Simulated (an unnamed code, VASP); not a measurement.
## CdTe: VASP beside the unnamed code

```
Cd Te
1.0
     0.00000    3.31007    3.31007
     3.31007    0.00000    3.31007
     3.31007    3.31007    0.00000
Cd Te
1 1
Cartesian
  0.0000 0.0000 0.0000
  1.6550 1.6550 1.6550
```

Alike in both runs: functional PBE; k mesh 10 × 10 × 10; occupations gaussian, width 0.01 eV; non-collinear spin, spin-orbit coupling.

The unnamed code relaxed the structure, and its values are those at the end. VASP's run is a single point on that final structure, the one shown.

```csv
,VASP,unnamed code
version,VASP 6.6.1,unnamed code
potentials or method,"VASP PAW PBE potentials, release 64 (Cd, Te)","plane waves, PAW"
plane-wave cutoff (eV),500,420
valence electrons in the cell,18,36
```

The unnamed code gave:

| Item | Value |
| --- | --- |
| pressure (GPa) | 0.0 |

Q: What did VASP give for the same quantities?

A: Pressure (GPa): 0.1.

With one functional, cell and mesh, what is left measures potentials, basis and numerics. VASP's potentials hold 18 valence electrons a cell and the unnamed code's 36, so a difference there can come from the potentials and not from the codes.

Time and hardware:

- unnamed code: 181 s of wall time on 1 thread of an Intel Xeon at 2.7 GHz, started by `dft run input.yaml --threads 1 --pin off --max-ram 3072MiB --backend cpu --events-out ev --progress --plain --runs-dir out`.

Each run was timed once on a host shared with other jobs, which can slow it. The unnamed code's time covers its whole relaxation, of 4 steps. The unnamed code was a development build.
